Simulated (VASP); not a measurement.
# SiTeS in VASP: further runs

Runs on SiTeS. Level: PBE. Tasks: single point.

Program: VASP 6.6.1. These are calculated values, not measurements. Logs are shortened: lines on timing, memory, paths and dates and some standing lists are left out, and cuts for length are marked.

## Step 1: The cell of the first run

The cell holds a slab with vacuum, 3 atoms: a = 3.335 Å, b = 3.335 Å, c = 29.865 Å, α = 90.00°, β = 90.00°, γ = 120.00°.

## Step 2: Single point, PBE

File INCAR:

```
PREC = Accurate
ENCUT = 400
EDIFF = 1E-6
ISMEAR = -1
SIGMA = 0.02
LREAL = F
LASPH = T
NELM = 120
ALGO = Normal
ISIF = 2
LWAVE = F
LCHARG = T
LDIPOL = T
IDIPOL = 3
DIPOL = 0.5 0.5 0.301
GGA = PE
LELF = T
LVHAR = T
LVACPOTAV = T
NBANDS = 15
GGA_COMPAT = F
NELMDL = -8
```

File KPOINTS:

```
regular mesh
0
Gamma
  12 12 1
```

File POSCAR:

```
SiTeS
1.0
    3.3345518513      0.0000000000      0.0000000000
   -1.6672759257      2.8878066135      0.0000000000
    0.0000000000      0.0000000000     29.8645374424
Si S Te
1 1 1
Direct
    0.3333333333      0.6666666667      0.3124095996
    0.6666666667      0.3333333333      0.3571887131
    0.6666666667      0.3333333333      0.2344839973
```

Potentials or basis: VASP PAW PBE potentials, release 64 (Si, S, Te).

Started as:

```console
> cat potpaw_PBE.64/Si/POTCAR potpaw_PBE.64/S/POTCAR potpaw_PBE.64/Te/POTCAR > POTCAR
> mpirun -np 1 vasp_std > vasp.out
```

OUTCAR:

```text
PREC = Accurate
   ENCUT = 400
   EDIFF = 1E-6
   ISMEAR = -1
   LREAL = F
   LASPH = T
   NELM = 120
   ISIF = 2
   GGA = PE
   NELMDL = -8

 ion  position               nearest neighbor table
   1  0.333  0.667  0.312-   2 2.34   2 2.34   2 2.34   3 3.02   3 3.02   3 3.02
   2  0.667  0.333  0.357-   1 2.34   1 2.34   1 2.34
   3  0.667  0.333  0.234-   1 3.02   1 3.02   1 3.02

  LATTYP: Found a hexagonal cell.
 ALAT       =     3.3345518513
 C/A-ratio  =     8.9560872867

  Lattice vectors:

 A1 = (   3.3345518513,   0.0000000000,   0.0000000000)
 A2 = (  -1.6672759257,   2.8878066135,   0.0000000000)
 A3 = (   0.0000000000,   0.0000000000,  29.8645374424)

Analysis of symmetry for initial positions (statically):
=====================================================================
 Subroutine PRICEL returns:
 Original cell was already a primitive cell.

 Routine SETGRP: Setting up the symmetry group for a
 hexagonal supercell.

 Subroutine GETGRP returns: Found  6 space group operations
 (whereof  6 operations were pure point group operations)
 out of a pool of 24 trial point group operations.

The static configuration has the point symmetry C_3v.

Analysis of symmetry for dynamics (positions and initial velocities):
=====================================================================
 Subroutine PRICEL returns:
 Original cell was already a primitive cell.

 Routine SETGRP: Setting up the symmetry group for a
 hexagonal supercell.

 Subroutine GETGRP returns: Found  6 space group operations
 (whereof  6 operations were pure point group operations)
 out of a pool of 24 trial point group operations.

The dynamic configuration has the point symmetry C_3v.

 Subroutine INISYM returns: Found  6 space group operations
 (whereof  6 operations are pure point group operations),
 and found     1 'primitive' translations

----------------------------------------------------------------------------------------

                                     Primitive cell

  volume of cell :     287.5818

  direct lattice vectors                    reciprocal lattice vectors
     3.334551851  0.000000000  0.000000000     0.299890373  0.173141788  0.000000000
    -1.667275926  2.887806614  0.000000000     0.000000000  0.346283576  0.000000000
     0.000000000  0.000000000 29.864537442     0.000000000  0.000000000  0.033484530

  length of vectors
     3.334551851  3.334551851 29.864537442     0.346283576  0.346283576  0.033484530

[... 92 lines left out ...]
   EFERMI_NEDOS =   21; number of points for ismear=-14 and -15
   IALGO  =     38    algorithm
   IMIX   =      4    mixing-type and parameters
     AMIX     =   0.40;   BMIX     =  1.00
     AMIX_MAG =   1.60;   BMIX_MAG =  1.00
  volume/ion in A,a.u.               =      95.86       646.90
  Fermi-wavevector in a.u.,A,eV,Ry     =   0.624973  1.181027  5.314311  0.390591
  Thomas-Fermi vector in A             =   1.685716
   LORBIT       =      0    0 simple, 1 ext, 2 COOP (PROOUT), +10 PAW based schemes
   GGA     = PE    functional components
   LHFCALC =     F    Hartree Fock is set to
   AEXX    =    0.0000 exact exchange contribution
   IVDW    =     0    specifies the selected vdW correction
   LEPSILON=     F    determine dielectric tensor
   LRPA    =     F    only Hartree local field effects (RPA)
 non-spin polarized calculation
  energy-cutoff  :      400.00
  volume of cell :      287.58
 maximum number of plane-waves:      5341
 NGX is ok and might be reduce to    24
   NGX = 11   NGY = 11   NGZ = 97

 dipolmoment           0.000000      0.000000     -0.055790 electrons x Angstroem

 number of electron      16.0000002 magnetization

 dipolmoment           0.000000      0.000000      0.016933 electrons x Angstroem

 Free energy of the ion-electron system (eV)
  ---------------------------------------------------
  ext. energy  EPLUGINS =         0.00000000
  ---------------------------------------------------
  free energy    TOTEN  =       -12.43339594 eV

  energy without entropy =      -12.42879581  energy(sigma->0) =      -12.43109588

 E-fermi :  -1.9734     XC(G=0):  -2.6502

 val. band max:       -1.9772515867   @ k =   0.2500   0.0833   0.0000
 cond. band min:      -1.9694779131   @ k =   0.3333   0.0833   0.0000
 fundamental gap:      0.0077736736
 Fermi energy:        -1.9733505678

 k-point     1 :       0.0000    0.0000    0.0000
  band No.  band energies     occupation
      1     -17.5986      2.00000
      2     -15.0499      2.00000
      3      -9.7709      2.00000
      4      -5.6971      2.00000
      5      -3.9964      2.00000
      6      -3.9964      2.00000
      7      -1.4259      0.00000
      8       0.7178      0.00000
      9       0.7178      0.00000
     10       0.9225      0.00000
     11       1.7172      0.00000
     12       1.7172      0.00000
     13       2.2967      0.00000
     14       2.5213      0.00000
[... 311 lines left out ...]
      2     -11.9061      2.00000
      3     -10.5035      2.00000
      4      -8.2708      2.00000
      5      -6.7521      2.00000
      6      -6.2991      2.00000
      7      -5.8756      2.00000
      8      -2.9264      2.00000
      9      -2.8959      2.00000
     10      -1.1727      0.00000
     11       2.4288      0.00000
     12       3.2214      0.00000
     13       4.3343      0.00000
     14       5.8382      0.00000
     15       5.9385      0.00000

------------------------ aborting loop because EDIFF is reached ----------------------------------------

  FORCE on cell =-STRESS in cart. coord.  units (eV):
  Direction    XX          YY          ZZ          XY          YZ          ZX
  --------------------------------------------------------------------------------------
  -------------------------------------------------------------------------------------
  Total       -0.0398216     -0.0398216     -0.0455015      0.0000000      0.0000000      0.0000000
  in kB       -0.2218544     -0.2218544     -0.2534980      0.0000000      0.0000000      0.0000000
  external PRESSURE =      -0.2324022 kB  Pullay stress =       0.0000000 kB

 VOLUME and BASIS-vectors are now :
 -----------------------------------------------------------------------------
  energy-cutoff  :      400.00
  volume of cell :      287.58
      direct lattice vectors                 reciprocal lattice vectors
     3.334551851  0.000000000  0.000000000     0.299890373  0.173141788  0.000000000
    -1.667275926  2.887806614  0.000000000     0.000000000  0.346283576  0.000000000
     0.000000000  0.000000000 29.864537442     0.000000000  0.000000000  0.033484530

 POSITION                                       TOTAL-FORCE (eV/Angst)
 -----------------------------------------------------------------------------------
     -0.00000      1.92520      9.32997         0.000000      0.000000      0.034686
      1.66728      0.96260     10.66728         0.000000      0.000000     -0.030869
      1.66728      0.96260      7.00276        -0.000000      0.000000     -0.003817
 -----------------------------------------------------------------------------------
    total drift:                               -0.000000      0.000000     -0.000362

  FREE ENERGIE OF THE ION-ELECTRON SYSTEM (eV)
  ---------------------------------------------------
  free  energy   TOTEN  =       -12.4333959448 eV

  energy  without entropy=      -12.4287958106  energy(sigma->0) =      -12.43109588

 vacuum level on the upper side and lower side of the slab         2.856         2.538
```

OSZICAR:

```text
N       E                     dE             d eps       ncg     rms          rms(c)
DAV:   1     0.998099210121E+02    0.99810E+02   -0.41556E+03   570   0.597E+02
DAV:   2    -0.108383269600E+01   -0.10089E+03   -0.92103E+02   897   0.122E+02
DAV:   3    -0.122725081744E+02   -0.11189E+02   -0.10962E+02   773   0.496E+01
[... 20 lines left out ...]
DAV:  24    -0.124333881965E+02   -0.51262E-05   -0.30477E-07   649   0.212E-03    0.246E-03
DAV:  25    -0.124333914103E+02   -0.32138E-05   -0.47406E-08   647   0.108E-03    0.147E-03
DAV:  26    -0.124333942938E+02   -0.28834E-05   -0.89274E-08   613   0.107E-03    0.124E-03
DAV:  27    -0.124333954146E+02   -0.11208E-05   -0.17705E-08   618   0.595E-04    0.672E-04
DAV:  28    -0.124333959448E+02   -0.53020E-06   -0.63349E-09   572   0.317E-04
   1 F= -.12433396E+02 E0= -.12431096E+02  d E =-.460013E-02
```

It took 61 s on 1 thread of AMD EPYC 9R45 (Zen 5), shared host; peak memory 0.31 GiB.

What came out:

* Free energy: -12.4334 eV
* Largest force: 0.035 eV/Å
* Band gap on the k mesh: zero (bands 8 and 9 overlap by 3.67 eV)

Forces in eV/Å, atoms in the order of the input:
```
Si   0.000  0.000  0.035
S    0.000  0.000 -0.031
Te   0.000  0.000 -0.004
```

Caveat: spin-orbit coupling is left out, which moves the levels of the heavy elements.

## Step 3: Single point, PBE

This run uses another cell than the first one.

File INCAR:

```
SYSTEM = SiTeS
  ALGO = Normal
  DIPOL = 0.5 0.5 0.289
  EDIFF = 1E-6
  ENCUT = 400
  GGA = PE
  GGA_COMPAT = .False.
  IDIPOL = 3
  ISIF = 2
  ISMEAR = -1
  LASPH = .True.
  LCHARG = .True.
  LDIPOL = .True.
  LELF = .True.
  LREAL = .False.
  LVACPOTAV = .True.
  LVHAR = .True.
  LWAVE = .False.
  NBANDS = 15
  NELM = 120
  NELMDL = -8
  PREC = Accurate
  SIGMA = 0.02
```

File KPOINTS:

```
k-points
0
Gamma
  12 12 1
  0 0 0
```

File POSCAR:

```
SiTeS
1.0
    3.3326871898      0.0000000000      0.0000000000
   -1.6663435949      2.8861917693      0.0000000000
    0.0000000000      0.0000000000     31.1290391587
Si S Te
1 1 1
Direct
    0.3333333333      0.6666666667      0.2998291842
    0.6666666667      0.3333333333      0.3422104699
    0.6666666667      0.3333333333      0.2253176665
```

Potentials or basis: VASP PAW PBE potentials, release 64 (Si, S, Te).

Started as:

```console
> cat potpaw_PBE.64/Si/POTCAR potpaw_PBE.64/S/POTCAR potpaw_PBE.64/Te/POTCAR > POTCAR
> mpirun -np 1 vasp_std > vasp.out
```

OUTCAR:

```text
SYSTEM = SiTeS
   EDIFF = 1E-6
   ENCUT = 400
   GGA = PE
   ISIF = 2
   ISMEAR = -1
   LASPH = .True.
   LREAL = .False.
   NELM = 120
   NELMDL = -8
   PREC = Accurate

 ion  position               nearest neighbor table
   1  0.333  0.667  0.300-   2 2.33   2 2.33   2 2.33   3 3.01   3 3.01   3 3.01
   2  0.667  0.333  0.342-   1 2.33   1 2.33   1 2.33
   3  0.667  0.333  0.225-   1 3.01   1 3.01   1 3.01

  LATTYP: Found a hexagonal cell.
 ALAT       =     3.3326871898
 C/A-ratio  =     9.3405223430

  Lattice vectors:

 A1 = (   3.3326871898,   0.0000000000,   0.0000000000)
[... 530 lines left out ...]
  --------------------------------------------------------------------------------------
  -------------------------------------------------------------------------------------
  Total        0.0697960      0.0697960      0.4122039      0.0000000      0.0000000      0.0000000
  in kB        0.3734699      0.3734699      2.2056531      0.0000000      0.0000000      0.0000000
  external PRESSURE =       0.9841976 kB  Pullay stress =       0.0000000 kB

 VOLUME and BASIS-vectors are now :
 -----------------------------------------------------------------------------
  energy-cutoff  :      400.00
  volume of cell :      299.42
      direct lattice vectors                 reciprocal lattice vectors
     3.332687190  0.000000000  0.000000000     0.300058164  0.173238662  0.000000000
    -1.666343595  2.886191769  0.000000000     0.000000000  0.346477324  0.000000000
     0.000000000  0.000000000 31.129039159     0.000000000  0.000000000  0.032124345

 POSITION                                       TOTAL-FORCE (eV/Angst)
 -----------------------------------------------------------------------------------
     -0.00000      1.92413      9.33339         0.000000      0.000000     -0.160616
      1.66634      0.96206     10.65268        -0.000000      0.000000      0.219288
      1.66634      0.96206      7.01392         0.000000     -0.000000     -0.058672
 -----------------------------------------------------------------------------------
    total drift:                               -0.000000      0.000000     -0.000252

  FREE ENERGIE OF THE ION-ELECTRON SYSTEM (eV)
  ---------------------------------------------------
  free  energy   TOTEN  =       -12.4314052864 eV

  energy  without entropy=      -12.4268704978  energy(sigma->0) =      -12.42913789

 vacuum level on the upper side and lower side of the slab         2.730         2.454
```

OSZICAR:

```text
N       E                     dE             d eps       ncg     rms          rms(c)
DAV:   1     0.101194154788E+03    0.10119E+03   -0.40243E+03   570   0.589E+02
DAV:   2    -0.827635678080E+00   -0.10202E+03   -0.92489E+02   925   0.121E+02
DAV:   3    -0.122543854968E+02   -0.11427E+02   -0.11210E+02   794   0.500E+01
[... 19 lines left out ...]
DAV:  23    -0.124313900978E+02   -0.64211E-05   -0.12575E-07   611   0.202E-03    0.235E-03
DAV:  24    -0.124313999873E+02   -0.98895E-05   -0.36454E-07   571   0.217E-03    0.188E-03
DAV:  25    -0.124314017616E+02   -0.17743E-05   -0.38438E-08   681   0.999E-04    0.159E-03
DAV:  26    -0.124314045264E+02   -0.27648E-05   -0.10406E-07   599   0.117E-03    0.833E-04
DAV:  27    -0.124314052864E+02   -0.76002E-06   -0.12331E-08   653   0.490E-04
   1 F= -.12431405E+02 E0= -.12429138E+02  d E =-.453479E-02
```

It took 64 s on 1 thread of AMD EPYC 9R45 (Zen 5), shared host; peak memory 0.32 GiB.

Results:

| Item | Value |
| --- | --- |
| Free energy | -12.4314 eV |
| Largest force | 0.219 eV/Å |
| Band gap on the k mesh | zero (bands 8 and 9 overlap by 3.65 eV) |

Forces on the atoms (eV/Å):
```
Si   0.000  0.000 -0.161
S    0.000  0.000  0.219
Te   0.000  0.000 -0.059
```

Caveat: spin-orbit coupling is left out, which moves the levels of the heavy elements.
